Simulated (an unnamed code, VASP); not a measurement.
**TiW4 in VASP and in the unnamed code**

```
Ti W
1.0
     2.78192    0.00000    0.00000
    -1.39096    2.40921    0.00000
     0.00000    0.00000   24.70539
Ti W
2 8
Cartesian
  0.0000 1.6061 18.5290
  1.3910 0.8031 6.1763
  0.0000 1.6061 23.4699
  0.0000 1.6061 3.7073
  0.0000 1.6061 8.6454
  0.0000 1.6061 13.5882
  1.3910 0.8031 1.2355
  1.3910 0.8031 11.1172
  1.3910 0.8031 16.0600
  1.3910 0.8031 20.9981
```

Alike in both runs: functional PBE; k mesh 12 × 12 × 2; occupations gaussian, width 0.1 eV; no spin polarisation.

The unnamed code relaxed the structure, and its values are those at the end. VASP's run is a single point on that final structure, the one shown.

|  | VASP | unnamed code |
| --- | --- | --- |
| version | VASP 6.6.1 | unnamed code |
| potentials or method | VASP PAW PBE potentials, release 64 (Ti_sv, W_sv) | scalar-relativistic, plane waves, PAW |
| plane-wave cutoff (eV) | 520 | 420 |
| valence electrons in the cell | 136 | 136 |

The unnamed code gave:

```
gap on the k mesh at the Fermi level (eV) : none
pressure (GPa)                            : 0.0
rms of the force components (eV/Å)        : 0.000
```

Problem. Which values does VASP return?

Solution. gap on the k mesh at the Fermi level (eV): none; pressure (GPa): 0.3; rms of the force components (eV/Å): 0.008.

A gap of «none» marks a metal or a gap that the smearing closes.

Neither program's run includes spin-orbit coupling.

How long it took:

|  | VASP | unnamed code |
| --- | --- | --- |
| wall time | not given | 246 s |
| run on | 1 core | 1 thread |
| processor | Intel Xeon Platinum 8259CL (Skylake/Cascade Lake) | Arm Neoverse V1 |
| launch command | `mpirun -np 1 vasp_std > vasp.out` | `dft run input.yaml --threads 1 --pin off --max-ram 2560MiB --backend cpu --events-out ev --progress --plain --runs-dir out` |

Each run was timed once on a shared host, so it is rough. The unnamed code's time covers its whole relaxation, of 7 steps. The unnamed code was a development build.
